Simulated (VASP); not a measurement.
Nb: single point with PBEsol

Nb:

```
CELL_PARAMETERS angstrom
5.23342 0.00000 0.00000
0.00000 5.23342 0.00000
0.00000 0.00000 5.23342
ATOMIC_POSITIONS crystal
Nb 0.50000 0.50000 0.50000
Nb 0.00000 0.00000 0.00000
Nb 0.25000 0.00000 0.50000
Nb 0.50000 0.25000 0.00000
Nb 0.50000 0.75000 0.00000
Nb 0.75000 0.00000 0.50000
Nb 0.00000 0.50000 0.75000
Nb 0.00000 0.50000 0.25000
```

```
Program                : VASP 6.6.1
Task                   : single point
Functional             : PBEsol
Potentials or basis    : VASP PAW PBE potentials, release 64 (Nb_sv)
Cutoff                 : 520 eV
k mesh                 : 4 × 4 × 4
Occupations            : gaussian, width 0.1 eV
Spin                   : no spin polarisation
Dipole correction      : no
Further INCAR settings : ALGO = Fast; EDIFF = 1e-06; NBANDS = 62
```

```yaml
Pressure: -0.2 GPa
Band_gap_on_the_k_mesh: zero (bands 52 and 53 overlap by 0.36 eV)
```

Levels at points of the mesh, in eV from the Fermi level:
```csv
k point,band 50,band 51,band 52,band 53,band 54,band 55
"(0.00, 0.00, 0.00)",-0.24,-0.24,-0.24,-0.19,-0.19,0.59
"(0.50, 0.00, 0.00)",-0.06,0.07,0.07,0.18,0.18,0.39
"(0.50, 0.50, 0.00)",-0.37,-0.27,-0.27,-0.09,0.25,0.25
"(0.50, 0.50, 0.50)",-0.99,0.16,0.16,0.16,0.16,0.16
```

It took 110 s on 1 thread of Intel(R) Xeon(R) 6975P-C (Granite Rapids), on a shared host, peak memory 0.26 GiB.

Caveat: the PAW data sets were made with another functional, which shifts forces and pressure a little.
